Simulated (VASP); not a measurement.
Here is a VASP 6.6.1 calculation.

The input INCAR:

```
SYSTEM = PrYSe3
  PREC = Accurate
  ENCUT = 500
  EDIFF = 1E-6
  ISMEAR = 0
  SIGMA = 0.1
  LREAL = .False.
  LASPH = .True.
  NELM = 200
  ALGO = Normal
  ISIF = 2
  LWAVE = .False.
  LCHARG = .False.
  GGA = PE
  NBANDS = 28
  GGA_COMPAT = .False.
  LMAXMIX = 6
```

The input KPOINTS:

```
regular mesh
0
Gamma
  4 4 4
  0 0 0
```

File POSCAR:

```
PrYSe3
1.0
    4.1826467871      0.0000000000      0.0000000000
    0.9909655117      5.5993545445      0.0000000000
    1.0434250450      1.4151272588      6.2162502814
Pr Y Se
1 1 3
Direct
    0.5000000000      0.5000000000      0.5000000000
    0.5000000000      0.0000000000      0.0000000000
    0.0632671828      0.1331126770      0.6844022347
    0.9367328172      0.8668873230      0.3155977653
    0.5000000000      0.5000000000      0.0000000000
```

Potentials or basis: VASP PAW PBE potentials, release 64 (Pr_3, Y_sv, Se), 4f in core.

Run with:

```sh
$ cat potpaw_PBE.64/Pr_3/POTCAR potpaw_PBE.64/Y_sv/POTCAR potpaw_PBE.64/Se/POTCAR > POTCAR
$ mpirun -np 1 vasp_std > vasp.out
```

Question: What does it give for the pressure?

Answer: 0.2 GPa.

Question: Estimate the largest force.

Answer: 0.082 eV/Å.

Question: Estimate the band gap on the k mesh.

Answer: Zero (bands 20 and 21 overlap by 0.02 eV).

Stress tensor (GPa, compression positive):
```
-0.05 -0.15 -0.11
-0.15  0.70  0.21
-0.11  0.21 -0.18
```

Caveat: the k points lie up to 0.38 Å⁻¹ apart; spin-orbit coupling is left out, which moves the levels of the heavy elements; the 4f electrons are frozen in the core, so they carry no moment and show no levels; the run has no spin polarisation. Spin polarisation is off, so any magnetic state and its effect on volume and gap are missing.

Cost: the PBE single point behind this (5 atoms in its input) needed 55 s (wall time) on one MPI rank of Intel Xeon 6975P-C (Granite Rapids). The host was shared with other jobs.
